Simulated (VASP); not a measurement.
Ge, 8 atoms in the cell. The cell holds a slab with vacuum, 8 atoms: a = 3.975 Å, b = 3.975 Å, c = 25.548 Å, α = 90.00°, β = 90.00°, γ = 120.00°. 

| Item | Value |
| --- | --- |
| Program | VASP 6.6.1 |
| Task | single point |
| Functional | LDA |
| Potentials or basis | VASP PAW LDA potentials, release 64 (Ge_d) |
| Cutoff | 410 eV |
| k mesh | 9 × 9 × 1 |
| Occupations | gaussian, width 0.1 eV |
| Spin | no spin polarisation |
| Dipole correction | yes |
| Further INCAR settings | ALGO = Normal; EDIFF = 1e-06; NBANDS = 66; NELMDL = -8 |

Potentials or basis: VASP PAW LDA potentials, release 64 (Ge_d).

Command:

```bash
$ cat potpaw_LDA.64/Ge_d/POTCAR > POTCAR
$ mpirun -np 1 vasp_std > vasp.out
```

Hardware: 1 thread of Intel Xeon 8481C, with other jobs on the host.

Question: How long does it take, and how much memory?

Answer: It took 5.6 min on 1 thread of Intel Xeon 8481C (shared host), peak memory 0.35 GiB. Counts: scf iterations 27, k points 12.
